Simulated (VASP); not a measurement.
Input of a VASP 6.6.1 run:

File POSCAR:

```
ZnS
1.0
    0.0000000000      2.6945314676      2.6945314676
    2.6945314676      0.0000000000      2.6945314676
    2.6945314676      2.6945314676      0.0000000000
Zn S
1 1
Direct
    0.2500000000      0.2500000000      0.2500000000
    0.0000000000      0.0000000000      0.0000000000
```

The input INCAR.step1:

```
ALGO     = Normal         # electronic algorithm
EDIFF    = 1E-5           # SCF threshold, eV
ENCUT    = 550            # plane-wave cutoff, eV
GGA      = PE             # functional
GGA_COMPAT= False        
ISMEAR   = 0              # smearing method
LASPH    = True           # aspherical terms in the spheres
LCHARG   = False          # write CHGCAR
LREAL    = False          # projectors in reciprocal space
LWAVE    = True           # write WAVECAR
NBANDS   = 16             # bands
NELM     = 120            # most SCF steps
PREC     = Accurate       # precision mode
SIGMA    = 0.02           # smearing width, eV
```

File INCAR.step2:

```
ALGO     = Normal         # electronic algorithm
EDIFF    = 1E-6           # SCF threshold, eV
ENCUT    = 550            # plane-wave cutoff, eV
GGA_COMPAT= False        
ISIF     = 2              # what is computed and relaxed
ISMEAR   = 0              # smearing method
ISTART   = 1            
LASPH    = True           # aspherical terms in the spheres
LCHARG   = False          # write CHGCAR
LMIXTAU  = True         
LREAL    = False          # projectors in reciprocal space
LWAVE    = False          # write WAVECAR
METAGGA  = R2SCAN         # meta-GGA
NBANDS   = 16             # bands
NELM     = 120            # most SCF steps
PREC     = Accurate       # precision mode
SIGMA    = 0.02           # smearing width, eV
```

Contents of KPOINTS:

```
k-points
0
Gamma
  8 8 8
```

Potentials or basis: VASP PAW PBE potentials, release 64 (Zn, S).

Command:

```sh
$ cat potpaw_PBE.64/Zn/POTCAR potpaw_PBE.64/S/POTCAR > POTCAR
$ cp INCAR.step1 INCAR
$ mpirun -np 1 vasp_std > vasp.out
$ cp INCAR.step2 INCAR
$ mpirun -np 1 vasp_std > vasp.out
```

(1) What does it give for the band gap on the k mesh?

(2) Predict the pressure.

Results:

(1) 2.71 eV.

(2) 0.0 GPa.

Caveat: the PAW data sets were made with another functional, which shifts forces and pressure a little.

**The experiment to reproduce.**

From “Electronic, vibrational, and thermodynamic properties of ZnS (zincblende and rocksalt structure)”, 2009, arxiv:0911.5022, for a bulk crystal of ZnS at 19 K: band gap 3.85 eV (direct).

A measured gap of ZnS is 3.85 eV (direct; 19 K; quoted in “Electronic, vibrational, and thermodynamic properties of ZnS (zincblende and rocksalt structure)”, 2009, arxiv:0911.5022); the calculated 2.71 eV misses it by -1.14 eV. The value is that of r2SCAN, without temperature or zero-point motion.

The r2SCAN single point behind this (2 atoms in its input) took 87 s on one MPI rank of Intel Xeon 8481C. The host was shared, so the time is rough.
